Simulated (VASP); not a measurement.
PtSe2:

```xyz
3
Lattice="2.7131 -3.6940 0.0000 2.7131 3.6940 0.0000 0.0000 0.0000 3.7094" Properties=species:S:1:pos:R:3 pbc="T T T"
Pt    0.0000    0.0000    2.2033
Se    1.3565    1.8470    1.2427
Se    1.3565   -1.8470    1.2427
```

The cell was generated, and may not be a known phase.

| Property | Result |
| --- | --- |
| Program | VASP 6.6.1 |
| Task | relaxation of cell and atoms |
| Functional | PBE |
| Potentials or basis | VASP PAW PBE potentials, release 64 (Pt, Se) |
| Cutoff | 600 eV |
| k mesh | 10 × 10 × 12 |
| Occupations | gaussian, width 0.1 eV |
| Spin | no spin polarisation |

At the start: pressure -0.4 GPa; volume 24.78 Å³/atom.

Problem. How do energy, volume and symmetry change on relaxing?

Solution. Over 21 steps the energy falls by 12.7 meV/atom and the volume is 26.75 Å³/atom (+7.9 %); space group Cmm2 (No. 35, to 0.1 Å) before and after.

Step by step:
| step | energy change (eV) | largest force (eV/Å) | pressure (GPa) | volume (Å³) |
| --- | --- | --- | --- | --- |
| 1 | 0.0000 | 0.3736 | -0.36 | 74.35 |
| 2 | -0.0136 | 0.1872 | 0.70 | 73.75 |
| 3 | -0.0163 | 0.0655 | 1.42 | 73.35 |
| 4 | -0.0237 | 0.0911 | 0.84 | 73.90 |
| 5 | -0.0275 | 0.1320 | -0.09 | 74.83 |
| 6 | -0.0277 | 0.1262 | 0.06 | 74.69 |
| 7 | -0.0287 | 0.1002 | 0.06 | 74.82 |
| 8 | -0.0306 | 0.0220 | 0.12 | 75.22 |
| 9 | -0.0296 | 0.1331 | 0.25 | 76.01 |
| 10 | -0.0310 | 0.0337 | 0.17 | 75.49 |
| 11 | -0.0323 | 0.0289 | 0.12 | 75.88 |
| 12 | -0.0351 | 0.0207 | 0.00 | 77.03 |
| 13 | -0.0365 | 0.0286 | -0.12 | 79.34 |
| 14 | -0.0367 | 0.1160 | 0.52 | 79.56 |
| 15 | -0.0372 | 0.0754 | 0.23 | 79.46 |
| 16 | -0.0379 | 0.0289 | -0.07 | 80.19 |
| 17 | -0.0379 | 0.0298 | -0.06 | 80.17 |
| 18 | -0.0381 | 0.0150 | 0.04 | 80.21 |
| 19 | -0.0381 | 0.0138 | 0.04 | 80.21 |
| 20 | -0.0381 | 0.0121 | -0.09 | 80.31 |
| 21 | -0.0381 | 0.0031 | 0.00 | 80.25 |

Final structure:
```
Pt Se
1.0
     2.67551   -3.79075    0.00000
     2.67551    3.79075    0.00000
     0.00000    0.00000    3.95633
Pt Se
1 2
Direct
  0.00000 0.00000 0.56104
  0.00000 0.50000 0.35149
  0.50000 0.00000 0.35149
```

Run time: the PBE cell relaxation behind this (3 atoms in its input) took 78 min of wall time on one MPI rank of Intel Xeon 8259CL. Command: `mpirun -np 1 vasp_std > vasp.out`. The host was shared with other jobs.
